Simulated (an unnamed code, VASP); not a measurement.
## Two plane-wave programs on ScIn3As2

```
CELL_PARAMETERS angstrom
6.01862 0.00000 0.00000
-3.00931 5.21228 0.00000
0.00000 0.00000 4.22729
ATOMIC_POSITIONS crystal
Sc 0.00000 0.00000 0.88881
In 0.50000 0.50000 0.45952
In 0.50000 0.00000 0.45952
In 0.00000 0.50000 0.45952
As 0.66667 0.33333 0.96314
As 0.33333 0.66667 0.96314
```

Change from the starting cell: species swapped into the ErCo3Ge2 type (P6mm, No. 183).

Alike in both runs: task relaxation of cell and atoms; functional PBE; k mesh 3 × 3 × 4; occupations gaussian, width 0.1 eV; no spin polarisation.

```csv
,VASP,unnamed code
version,VASP 6.6.1,unnamed code
potentials or method,"VASP PAW PBE potentials, release 64 (Sc_sv, In_d, As)","scalar-relativistic, plane waves, PAW"
plane-wave cutoff (eV),600,420
valence electrons in the cell,60,80
```

The unnamed code gave:

- gap on the k mesh at the Fermi level, each at its own relaxed structure (eV): none
- relaxed volume (Å³/atom): 24.61
- relaxed length of the cell vector where the two differ most in proportion (Å): 5.232

Question: Estimate VASP's values.

Answer: gap on the k mesh at the Fermi level, each at its own relaxed structure (eV): none; relaxed volume (Å³/atom): 24.55; relaxed length of the cell vector where the two differ most in proportion (Å): 5.224.

A gap of «none» marks a metal or a gap that the smearing closes. VASP's potentials hold 60 valence electrons a cell and the unnamed code's 80, so a difference there can come from the potentials and not from the codes.

The k mesh is coarse, so the values compare programs but aren't converged.

How long it took:

- unnamed code: 137 s of wall time on 1 thread of an Intel Xeon Platinum 8259CL (Skylake/Cascade Lake), started by `dft run input.yaml --threads 1 --pin off --max-ram 2560MiB --backend cpu --events-out ev --progress --plain --runs-dir out`.

Each run was timed once on a host shared with other jobs, which can slow it. The unnamed code's time covers its whole relaxation, of 14 steps. The unnamed code was a development build.
